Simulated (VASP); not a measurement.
Runs of VASP 6.6.1 on NaTiO2. The structure is that of space group R-3m (No. 166), or close to it. The cells are those of the table. 

```tsv
cell	gap on the mesh (eV)	pressure (GPa)	largest force (eV/Å)
a = 5.477 Å, angles 30.8°, 4 atoms	none	(a)	0.97
a = 5.856 Å, angles 30.8°, 4 atoms	none	-20.2	0.90
a = 5.765 Å, angles 30.8°, 4 atoms	none	-15.5	0.55
a = 5.084 Å, angles 30.8°, 4 atoms	none	92.9	4.58
a = 5.266 Å, angles 30.8°, 4 atoms	none	(b)	2.64
a = 5.576 Å, angles 30.8°, 4 atoms	none	(c)	0.36
a = 5.994 Å, angles 30.8°, 4 atoms	none	-25.4	1.32
a = 5.672 Å, angles 30.8°, 4 atoms	none	-9.1	0.14
```

Alike in all rows: task single point; level LDA; potentials or basis VASP PAW LDA potentials, release 64 (Na_pv, Ti_sv, O); no spin polarisation; k mesh 10 × 10 × 10; cutoff (eV) 520; smearing fermi-dirac 0.03 eV.

Problem. Fill in the values left out.

Solution. (a) 10.7; (b) 45.6; (c) -0.6.

Caveats: an odd number of electrons without spin polarisation forces a metal; a magnetic or distorted state may lie lower; semilocal functionals often make such compounds metallic where correlation or magnetic order opens a gap, which also shifts bond lengths; the stress differs along the axes, from 8 to 15 GPa (at least some runs); the stress differs along the axes, from -22 to -16 GPa (at least some runs); the stress differs along the axes, from -18 to -11 GPa (at least some runs); the cell stands under pressure (at least some runs).

A gap of «none» marks levels without a gap at the run's occupations.

Timing: 8 timed runs behind this (LDA single point; inputs of 4 atoms) needed 2.5 to 4.8 min of wall time each (median 3.7 min), on one MPI rank of Intel Xeon 6975P-C (Granite Rapids). Launch command: `mpirun -np 1 vasp_std > vasp.out`. The hosts were shared with other jobs.
